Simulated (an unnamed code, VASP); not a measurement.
## CaZr3 in VASP and in the unnamed code

File INCAR:

```
SYSTEM = CaZr3
ALGO     = Normal         ! electronic algorithm
EDIFF    = 1E-7           ! SCF threshold, eV
EDIFFG   = -0.04          ! ionic threshold
ENCUT    = 600            ! plane-wave cutoff, eV
GGA      = PE             ! functional
IBRION   = 2              ! ionic algorithm
ISIF     = 3              ! what is computed and relaxed
ISMEAR   = 0              ! smearing method
LASPH    = .TRUE.         ! aspherical terms in the spheres
LCHARG   = .FALSE.        ! write CHGCAR
LREAL    = .FALSE.        ! projectors in reciprocal space
LWAVE    = .FALSE.        ! write WAVECAR
NELM     = 60             ! most SCF steps
NSW      = 90             ! ionic steps
PREC     = Accurate       ! precision mode
SIGMA    = 0.1            ! smearing width, eV
```

KPOINTS

```
k-points
0
G
  4 4 4
  0 0 0
```

POSCAR

```
CaZr3
1.0
    4.2210320545      0.0000000000      0.0000000000
    0.0000000000      4.2210320545      0.0000000000
    0.0000000000      0.0000000000      4.2210320545
Ca Zr
1 3
Direct
    0.0000000000      0.0000000000      0.0000000000
    0.0000000000      0.5000000000      0.5000000000
    0.5000000000      0.0000000000      0.5000000000
    0.5000000000      0.5000000000      0.0000000000
```

Input for the unnamed code:

```yaml
crystal:
  lattice:
    - [4.2210320545, 0.0, 0.0]
    - [0.0, 4.2210320545, 0.0]
    - [0.0, 0.0, 4.2210320545]
  atoms:
    - { symbol: Ca, position: [0.0, 0.0, 0.0] }
    - { symbol: Zr, position: [0.0, 0.5, 0.5] }
    - { symbol: Zr, position: [0.5, 0.0, 0.5] }
    - { symbol: Zr, position: [0.5, 0.5, 0.0] }
basis:
  ecutwfc: 420
kpoints:
  mp_grid: { grid: [4, 4, 4] }
hamiltonian:
  xc: pbe
scf:
  occupations: { method: gaussian, width: 0.1 }
  lower_state_search: "off"
output:
  forces: true
  stress: true
  eigenvalues: true
relax:
  adjacent_minimum: "off"
  f_tol: 0.04
  max_steps: 70
  cell: { stress_tol: 0.4 }
```

Alike in both runs: task relaxation of cell and atoms; functional PBE; k mesh 4 × 4 × 4; occupations gaussian, width 0.1 eV; no spin polarisation.

|  | VASP | unnamed code |
| --- | --- | --- |
| version | VASP 6.6.1 | unnamed code |
| potentials or method | VASP PAW PBE potentials, release 64 (Ca_sv, Zr_sv), cutoff 600 eV | scalar-relativistic, plane waves, PAW |
| valence electrons in the cell | 46 | 46 |

|  | VASP | unnamed code | unnamed code less VASP |
| --- | --- | --- | --- |
| gap on the k mesh at the Fermi level, each at its own relaxed structure (eV) | none | none | - |
| relaxed volume (Å³/atom) | 25.20 | 25.14 | -0.058 |
| relaxed cell length with the largest relative difference (Å) | 4.654 | 4.650 | -0.0036 |

A gap of «none» marks a metal or a gap that the smearing closes.

The k mesh is coarse, so the values compare programs but aren't converged. Noted on VASP's run: the volume moved by over 15 %.

Cost of the runs:

- unnamed code: 6 s of wall time on 1 thread of an Intel Xeon 6975P-C (Granite Rapids), started by `dft run input.yaml --threads 1 --pin off --max-ram 2560MiB --backend cpu --events-out ev --progress --plain --runs-dir out`.

Each time is that of a single run on a host shared with other jobs, which can slow it. The unnamed code's time covers its whole relaxation, of 7 steps. The unnamed code was a development build. These times show the scale of the cost.
